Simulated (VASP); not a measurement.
Input of a VASP 6.6.1 run:

Contents of INCAR:

```
ALGO = Normal
EDIFF = 1E-6
ENCUT = 520
GGA = PS
GGA_COMPAT = F
ISIF = 2
ISMEAR = -1
ISPIN = 2
LASPH = T
LCHARG = F
LORBIT = 11
LREAL = Auto
LWAVE = F
MAGMOM = 0 0 0 0 0 0 0 0.667 0 0 0 0 0.667 0.667 0 0 0 0 0 0 0 0 0 0 0 0 0 0 0 0 0 0 0 0 0 0 0 0 0 0 0
NBANDS = 124
NELECT = 184.0
NELM = 200
PREC = Accurate
SIGMA = 0.05
```

Contents of KPOINTS:

```
k-points
0
Gamma
  1 1 1
```

Contents of POSCAR:

```
Si18N23
1.0
    7.6247150000      0.0000000000      0.0000000000
   -3.8123570000      6.6031970000      0.0000000000
    0.0000000000      0.0000000000      8.7312990000
Si N
18 23
Direct
    0.1721350000      0.7725180000      0.0841900000
    0.1771830000      0.7710840000      0.4165060000
    0.1721390000      0.7724240000      0.7488320000
    0.2295350000      0.4042060000      0.0844410000
    0.2282510000      0.4000000000      0.4164850000
    0.2295430000      0.4041990000      0.7485530000
    0.5947100000      0.8250700000      0.0836930000
    0.5918280000      0.8310510000      0.4164920000
    0.5946790000      0.8250800000      0.7493350000
    0.8283740000      0.2312950000      0.2510100000
    0.8283570000      0.2313590000      0.5819740000
    0.8258860000      0.2296440000      0.9165290000
    0.7688250000      0.5934110000      0.2522900000
    0.7689130000      0.5935300000      0.5806640000
    0.7672600000      0.5921650000      0.9165170000
    0.4031100000      0.1737990000      0.2509460000
    0.4030160000      0.1738050000      0.5820380000
    0.4046970000      0.1749950000      0.9165120000
    0.3310430000      0.6676820000      0.0839260000
    0.3356310000      0.6636240000      0.4164790000
    0.3310500000      0.6676330000      0.7490120000
    0.6663550000      0.3326270000      0.2527100000
    0.6663040000      0.3326920000      0.5803680000
    0.6663640000      0.3319570000      0.9164930000
    0.3307950000      0.0324950000      0.0828770000
    0.3344040000      0.0303660000      0.4165140000
    0.3308700000      0.0324760000      0.7501020000
    0.9685180000      0.2992550000      0.0828000000
    0.9699670000      0.3004540000      0.4164990000
    0.9684900000      0.2993250000      0.7502090000
    0.6980740000      0.6676070000      0.0844490000
    0.6981660000      0.6676800000      0.7485510000
    0.6741510000      0.9680400000      0.2506630000
    0.6741400000      0.9680730000      0.5823540000
    0.6681390000      0.9672140000      0.9165060000
    0.0300080000      0.7035390000      0.2532810000
    0.0300560000      0.7034440000      0.5797510000
    0.0295420000      0.7014680000      0.9164980000
    0.3022320000      0.3327570000      0.2499290000
    0.3022110000      0.3328000000      0.5830590000
    0.3010620000      0.3336300000      0.9164890000
```

Potentials or basis: VASP PAW PBE potentials, release 64 (Si, N).

Run with:

```sh
$ cat potpaw_PBE.64/Si/POTCAR potpaw_PBE.64/N/POTCAR > POTCAR
$ mpirun -np 1 vasp_gam > vasp.out
```

Q: What does it give for the net moment?

A: 0.01 μB per cell.

Q: What does it give for the largest force?

A: 0.267 eV/Å.

Forces in eV/Å, atoms in the order of the input:
```
Si   0.101 -0.096 -0.138
Si   0.049 -0.022  0.000
Si   0.100 -0.081  0.135
Si   0.009  0.171 -0.204
Si  -0.076  0.114  0.000
Si  -0.003  0.166  0.204
Si  -0.136 -0.068 -0.140
Si  -0.005 -0.083  0.009
Si  -0.123 -0.069  0.129
Si  -0.061  0.044 -0.046
Si  -0.063  0.039  0.056
Si   0.005 -0.140 -0.010
Si  -0.059 -0.030 -0.002
Si  -0.066 -0.039  0.013
Si   0.107  0.111 -0.010
Si   0.127 -0.032 -0.052
Si   0.139 -0.031  0.063
Si  -0.143  0.052 -0.011
N    0.007 -0.013  0.061
N    0.011 -0.033 -0.001
N    0.007 -0.009 -0.055
N   -0.001 -0.030  0.030
N    0.003 -0.032 -0.037
N    0.016 -0.017  0.003
N   -0.013  0.077  0.102
N   -0.034  0.023 -0.005
N   -0.020  0.073 -0.094
N   -0.041 -0.029  0.104
N    0.029 -0.011 -0.001
N   -0.035 -0.030 -0.102
N    0.049 -0.043  0.085
N    0.043 -0.041 -0.084
N    0.018  0.013 -0.004
N    0.018  0.012 -0.001
N    0.029  0.045  0.003
N    0.039  0.037  0.027
N    0.036  0.039 -0.033
N   -0.026  0.015  0.003
N   -0.025  0.001  0.039
N   -0.023 -0.005 -0.039
N    0.012 -0.047  0.001
```

Caveat: the k points lie up to 0.95 Å⁻¹ apart, too coarse for converged energies, forces and pressures; the cell carries a net charge on a neutralising background, which shifts energy and pressure; the PAW data sets were made with another functional, which shifts forces and pressure a little.

Run time: the PBEsol single point behind this (41 atoms in its input) needed 11 min of wall time on one MPI rank of Intel Xeon 8481C. The host was shared with other jobs.
